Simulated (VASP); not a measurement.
Wanted: the native input for a VASP 6.6.1 run.

| Item | Value |
| --- | --- |
| Task | single point |
| Functional | LDA |
| Potentials or basis | VASP PAW LDA potentials, release 64 (Ir_sv_GW) |
| Cutoff | 560 eV |
| k mesh | 20 × 20 × 20 |
| Occupations | gaussian, width 0.15 eV |
| Spin | no spin polarisation |
| Dipole correction | no |
| Further INCAR settings | ALGO = Normal; EDIFF = 1e-06; NBANDS = 14 |

The structure of Ir lies in POSCAR:

```
Ir
1.0
   -0.2095945338      1.7482089524      1.7482089524
    1.6958103189     -0.1571959003      1.6958103189
    1.9054048527      1.9054048527     -0.3667904341
Ir
1
Direct
    0.0000000000      0.0000000000      0.0000000000
```

This cell differs from its parent crystal: engineering shear strain xz -0.2200, engineering shear strain yz -0.1650.

These files were run (other wordings do the same):

INCAR

```
ALGO = Normal
EDIFF = 1E-6
ENCUT = 560
GGA_COMPAT = False
ISIF = 2
ISMEAR = 0
LASPH = True
LCHARG = True
LELF = True
LREAL = False
LVHAR = True
LWAVE = False
NBANDS = 14
NELM = 120
PREC = Accurate
SIGMA = 0.15
```

KPOINTS

```
k-points
0
Gamma
  20 20 20
```

Potentials or basis: VASP PAW LDA potentials, release 64 (Ir_sv_GW).

The run is started by

```bash
$ cat potpaw_LDA.64/Ir_sv_GW/POTCAR > POTCAR
$ mpirun -np 1 vasp_std > vasp.out
```

It gave:

* Pressure: 40.2 GPa
* Band gap on the k mesh: zero (an odd number of electrons rules out a gap without spin polarisation)

Caveat: the cell differs from its parent crystal (engineering shear strain xz -0.2200, engineering shear strain yz -0.1650); the stress differs along the axes, from 21 to 62 GPa; spin-orbit coupling is left out, which moves the levels of the heavy elements.

Wall time 5.9 min on 1 thread of Intel(R) Xeon(R) Platinum 8559C (Emerald Rapids), with other jobs on the host, peak memory 0.91 GiB.
